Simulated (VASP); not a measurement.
The system is Ta.

```
CELL_PARAMETERS angstrom
-1.65500 1.65500 1.65500
1.65500 -1.65500 1.65500
1.65500 1.65500 -1.65500
ATOMIC_POSITIONS crystal
Ta 0.00000 0.00000 0.00000
```

| Item | Value |
| --- | --- |
| Program | VASP 6.6.1 |
| Task | relaxation of cell and atoms |
| Functional | LDA |
| Potentials or basis | VASP PAW LDA potentials, release 64 (Ta_pv) |
| Cutoff | 600 eV |
| k mesh | 32 × 32 × 32 |
| Occupations | gaussian, width 0.3 eV |
| Spin | no spin polarisation |

At the start: pressure -9.3 GPa; volume 18.13 Å³/atom.

Problem. How do energy, volume and symmetry change on relaxing?

Solution. Over 4 steps the energy falls by 24.9 meV/atom and the volume is 17.31 Å³/atom (-4.5 %); space group Im-3m (No. 229, to 0.1 Å) before and after.

The path:
```
step  energy change (eV)  largest force (eV/Å)  pressure (GPa)  volume (Å³)
   1              0.0000                0.0000           -9.29        18.13
   2              0.1250                0.0000           29.22        15.51
   3             -0.0248                0.0000           -0.40        17.34
   4             -0.0249                0.0000           -0.04        17.31
```

Final structure:
```
CELL_PARAMETERS angstrom
-1.62957 1.62957 1.62957
1.62957 -1.62957 1.62957
1.62957 1.62957 -1.62957
ATOMIC_POSITIONS crystal
Ta 0.00000 0.00000 0.00000
```

Caveat: so wide a smearing shifts energies and pressures.

Run time: the LDA cell relaxation behind this took 2.3 min of wall time on one MPI rank of Intel Xeon 6975P-C (Granite Rapids). Command: `mpirun -np 1 vasp_std > vasp.out`. The host was shared, so the time is rough.
